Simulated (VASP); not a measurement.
Here is a VASP 6.6.1 calculation.

Contents of POSCAR:

```
Al2O3
1.0
    2.9238411594      0.0000000000      0.0000000000
   -1.4619205797      2.5321207207      0.0000000000
    0.0000000000      0.0000000000      9.0860842574
Al O
2 3
Direct
    0.0000000000      0.0000000000      0.1499923300
    0.0000000000      0.0000000000      0.8500076700
    0.3333333333      0.6666666667      0.2223169200
    0.6666666667      0.3333333333      0.0000000000
    0.3333333333      0.6666666667      0.7776830800
```

INCAR.step1

```
  ALGO = Normal
  EDIFF = 1E-4
  ENCUT = 520
  GGA = PE
  ISMEAR = 0
  LASPH = T
  LCHARG = F
  LREAL = F
  LWAVE = T
  NBANDS = 20
  NELM = 60
  PREC = Accurate
  SIGMA = 0.05
```

INCAR.step2

```
  ALGO = Normal
  EDIFF = 1E-6
  ENCUT = 520
  ISIF = 2
  ISMEAR = 0
  ISTART = 1
  LASPH = T
  LCHARG = F
  LMIXTAU = T
  LREAL = F
  LWAVE = F
  METAGGA = R2SCAN
  NBANDS = 20
  NELM = 60
  PREC = Accurate
  SIGMA = 0.05
```

File KPOINTS:

```
k-points
0
Gamma
  12 12 4
```

Potentials or basis: VASP PAW PBE potentials, release 64 (Al, O).

The run is started by

```sh
$ cat potpaw_PBE.64/Al/POTCAR potpaw_PBE.64/O/POTCAR > POTCAR
$ cp INCAR.step1 INCAR
$ mpirun -np 1 vasp_std > vasp.out
$ cp INCAR.step2 INCAR
$ mpirun -np 1 vasp_std > vasp.out
```

Q: What does it give for the largest force?

A: 0.744 eV/Å.

Q: What does it give for the pressure?

A: -6.6 GPa.

Q: Estimate the band gap on the k mesh.

A: 5.17 eV (least direct gap 5.39 eV).

Forces in eV/Å, atoms in the order of the input:
```
Al   0.000  0.000  0.744
Al   0.000  0.000 -0.744
O    0.000  0.000 -0.341
O    0.000  0.000  0.000
O    0.000  0.000  0.341
```

Caveat: the stress differs along the axes, from -11 to 1 GPa; the PAW data sets were made with another functional, which shifts forces and pressure a little. A k mesh can miss the band edges.

Cost: the r2SCAN single point behind this (5 atoms in its input) took 6.9 min of wall time on one MPI rank of Intel Xeon 8259CL. The host was shared with other jobs, which can slow a run.
